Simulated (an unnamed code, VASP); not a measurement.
# Two plane-wave programs on SnO

Contents of POSCAR:

```
SnO
1.0
    3.1872547500      0.0000000000      0.0000000000
    0.0000000000      5.6741040000      0.0000000000
    0.0000000000      0.0000000000      4.2219700000
Sn O
2 2
Direct
    0.0000000000      0.2319090000      0.5131440000
    0.5000000000      0.7680910000      0.0131440000
    0.0000000000      0.8912500000      0.7368570000
    0.5000000000      0.1087500000      0.2368570000
```

File INCAR.step1:

```
SYSTEM = SnO
  ALGO = Normal
  EDIFF = 1E-4
  ENCUT = 520
  GGA = PE
  ISMEAR = 0
  LASPH = .True.
  LCHARG = .False.
  LREAL = .False.
  LWAVE = .True.
  NBANDS = 28
  NELM = 80
  PREC = Accurate
  SIGMA = 0.05
```

Contents of INCAR.step2:

```
SYSTEM = SnO
  ALGO = Normal
  EDIFF = 1E-6
  ENCUT = 520
  ISIF = 2
  ISMEAR = 0
  ISTART = 1
  LASPH = .True.
  LCHARG = .True.
  LELF = .True.
  LMIXTAU = .True.
  LREAL = .False.
  LVHAR = .True.
  LWAVE = .False.
  METAGGA = R2SCAN
  NBANDS = 28
  NELM = 80
  PREC = Accurate
  SIGMA = 0.05
```

File KPOINTS:

```
k-points
0
Gamma
  8 6 6
  0 0 0
```

Input for the unnamed code:

```yaml
crystal:
  lattice:
    - [3.18725475, 0.0, 0.0]
    - [0.0, 5.674104, 0.0]
    - [0.0, 0.0, 4.22197]
  atoms:
    - { symbol: Sn, position: [0.0, 0.231909, 0.513144] }
    - { symbol: Sn, position: [0.5, 0.768091, 0.013144] }
    - { symbol: O, position: [0.0, 0.89125, 0.736857] }
    - { symbol: O, position: [0.5, 0.10875, 0.236857] }
basis:
  ecutwfc: 500
kpoints:
  mp_grid: { grid: [8, 6, 6] }
hamiltonian:
  xc: r2scan
scf:
  occupations: { method: gaussian, width: 0.05 }
output:
  forces: true
  stress: true
  eigenvalues: true
```

Change from the starting cell: strain -0.0500 x Voigt [1, 0, 0, 0, 0, 0], atoms carried along.

Alike in both runs: task single point; functional r2SCAN; k mesh 8 × 6 × 6; occupations gaussian, width 0.05 eV; no spin polarisation.

|  | VASP | unnamed code |
| --- | --- | --- |
| version | VASP 6.6.1 | unnamed code |
| potentials or method | VASP PAW PBE potentials, release 64 (Sn_d, O) | scalar-relativistic, plane waves, PAW |
| plane-wave cutoff (eV) | 520 | 500 |
| valence electrons in the cell | 40 | 40 |

VASP gave:

```
gap on the k mesh at the Fermi level (eV)                     : 1.73
least direct gap on the mesh (eV)                             : 2.20
pressure (GPa)                                                : 2.5
traceless stress, the component that is largest in VASP (GPa) : 3.29
rms of the force components (eV/Å)                            : 0.208
```

Question: What did the unnamed code give for the same quantities?

Answer: gap on the k mesh at the Fermi level (eV): 1.74; least direct gap on the mesh (eV): 2.22; pressure (GPa): 2.0; traceless stress, the component that is largest in VASP (GPa): 3.16; rms of the force components (eV/Å): 0.180.

VASP's potentials were made for PBE, not for r2SCAN. Atom by atom the forces differ by 0.062 eV/Å (rms over components). The functional is the same, so the differences come from potentials, cutoffs and numerics.

Cost of the runs:

|  | unnamed code | VASP |
| --- | --- | --- |
| wall time | 48 s | not given |
| run on | 1 thread | 1 core |
| processor | Intel Xeon at 2.5 GHz (Skylake/Cascade Lake) | Intel Xeon 6975P-C (Granite Rapids) |
| launch command | `dft run input.yaml --threads 1 --pin off --max-ram 2560MiB --backend cpu --events-out ev --progress --plain --runs-dir out` | `mpirun -np 1 vasp_std > vasp.out` |

Each run was timed once on a shared host, so it is rough. A run may also have computed things that aren't shown. The unnamed code was a development build. These times show the scale of the cost.
